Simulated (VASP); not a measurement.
Input of a VASP 6.6.1 run:

The input INCAR:

```
SYSTEM = Si4B
ALGO = Normal
EDIFF = 1E-7
ENCUT = 520
GGA = PE
ISIF = 2
ISMEAR = 0
LASPH = .TRUE.
LCHARG = .FALSE.
LREAL = .FALSE.
LWAVE = .FALSE.
NBANDS = 18
NELM = 100
PREC = Accurate
SIGMA = 0.1
```

The input KPOINTS:

```
k-points
0
G
  6 6 4
  0 0 0
```

Contents of POSCAR:

```
Si4B
1.0
    4.0198385400      0.0000000000      0.0000000000
   -2.0099192700      3.4812823000      0.0000000000
    0.0000000000      0.0000000000      5.9442271400
Si B
4 1
Direct
    0.0000000000      0.0000000000      0.1786914500
    0.0000000000      0.0000000000      0.8213085500
    0.3333333300      0.6666666700      0.0000000000
    0.6666666700      0.3333333300      0.0000000000
    0.0000000000      0.0000000000      0.5000000000
```

Potentials or basis: VASP PAW PBE potentials, release 64 (Si, B).

Run with:

```sh
$ cat potpaw_PBE.64/Si/POTCAR potpaw_PBE.64/B/POTCAR > POTCAR
$ mpirun -np 1 vasp_std > vasp.out
```

(1) What does it give for the band gap on the k mesh?

(2) Predict the largest force.

(3) Estimate the pressure.

## Answers

(1) zero (an odd number of electrons rules out a gap without spin polarisation).

(2) 5.111 eV/Å.

(3) 14.6 GPa.

Caveat: the stress differs along the axes, from 11 to 21 GPa; an odd number of electrons without spin polarisation forces a metal; a magnetic or distorted state may lie lower.

The PBE single point behind this (5 atoms in its input) took 39 s of wall time on one MPI rank of Intel Xeon 8259CL. The host was shared with other jobs, which can slow a run.
